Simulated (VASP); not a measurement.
## KLiI2: single point with PBE

Crystal: KLiI2.

```xyz
4
Lattice="2.2862 1.3200 7.8059 -2.2862 1.3200 7.8059 0.0000 -2.6399 7.8059" Properties=species:S:1:pos:R:3 pbc="T T T"
Li    2.2862    1.3200    7.8059
K     0.0000    0.0000   11.7089
I     0.0000    0.0000    6.1608
I     0.0000    0.0000   17.2570
```

```yaml
Program: VASP 6.6.1
Task: single point
Functional: PBE
Potentials_or_basis: VASP PAW PBE potentials, release 64 (Li_sv, K_sv, I)
Cutoff: 750 eV
k_mesh: 4 × 4 × 4
Occupations: gaussian, width 0.01 eV
Spin: no spin polarisation
```

| Item | Value |
| --- | --- |
| Pressure | 0.3 GPa |
| Largest force | 0.071 eV/Å |
| Band gap on the k mesh | 3.85 eV |

Forces in eV/Å, atoms in the order of the input:
```
Li   0.000  0.000  0.000
K    0.000  0.000  0.000
I    0.000  0.000  0.071
I    0.000  0.000 -0.071
```

Levels at points of the mesh, in eV from the valence-band top:
```tsv
k point	band 9	band 10	band 11	band 12	band 13	band 14	band 15	band 16	band 17	band 18
(0.00, 0.00, 0.00)	-0.30	-0.30	-0.04	0.00	0.00	3.85	4.94	6.20	6.80	6.80
(0.50, 0.00, 0.00)	-1.85	-1.00	-0.83	-0.53	-0.23	5.27	5.56	6.20	6.70	7.05
(0.50, 0.50, 0.00)	-1.85	-0.79	-0.71	-0.40	-0.28	4.88	5.04	5.11	7.11	7.26
(0.50, 0.50, 0.50)	-0.85	-0.19	-0.19	-0.12	-0.12	4.79	5.11	5.65	6.41	6.41
```

Wall time 7.5 min on 1 thread of Intel Xeon 8481C, on a shared host, peak memory 0.94 GiB.

Caveat: spin-orbit coupling is left out, which moves the levels of the heavy elements. A k mesh can miss the band edges.
